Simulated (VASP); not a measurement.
Input of a VASP 6.6.1 run:

Contents of INCAR:

```
PREC = Accurate ; ENCUT = 500
EDIFF = 1E-7 ; ISMEAR = 0
SIGMA = 0.2 ; LREAL = F
LASPH = T ; NELM = 200
ALGO = Normal ; ISIF = 3
LWAVE = F ; LCHARG = F
GGA = PE ; IBRION = 2
NSW = 36 ; EDIFFG = -0.08
GGA_COMPAT = F ; NELMIN = 4
LMAXMIX = 6
```

The input KPOINTS:

```
regular mesh
0
Gamma
  4 4 4
```

File POSCAR:

```
Ho4S
1.0
   -3.3225951000      3.3225951000      3.3225951000
    3.3225951000     -3.3225951000      3.3225951000
    3.3225951000      3.3225951000     -3.3225951000
Ho S
4 1
Direct
    0.0000000000      0.6575005700      0.0000000000
    0.3424994300      0.3424994300      0.3424994300
    0.0000000000      0.0000000000      0.6575005700
    0.6575005700      0.0000000000      0.0000000000
    0.0000000000      0.0000000000      0.0000000000
```

Potentials or basis: VASP PAW PBE potentials, release 64 (Ho_3, S), 4f in core.

The run is started by

```sh
$ cat potpaw_PBE.64/Ho_3/POTCAR potpaw_PBE.64/S/POTCAR > POTCAR
$ mpirun -np 1 vasp_std > vasp.out
```

(1) What does it give for the relaxed volume?

(2) What does it give for the space group after relaxing (to 0.1 Å)?

(3) Estimate the band gap on the k mesh.

(4) Predict the relaxed cell.

Answers

(1) 28.38 Å³/atom.

(2) Im-3m (No. 229).

(3) zero (bands 21 and 22 overlap by 0.99 eV).

(4) a = 5.691 Å, b = 5.691 Å, c = 5.691 Å, α = 109.47°, β = 109.47°, γ = 109.47°.

Caveat: spin-orbit coupling is left out, which moves the levels of the heavy elements; the 4f electrons are frozen in the core, so they carry no moment and show no levels; the run has no spin polarisation.

The PBE cell relaxation behind this (5 atoms in its input) took 9.9 min on one MPI rank of Intel Xeon 6975P-C (Granite Rapids). The host was shared with other jobs.
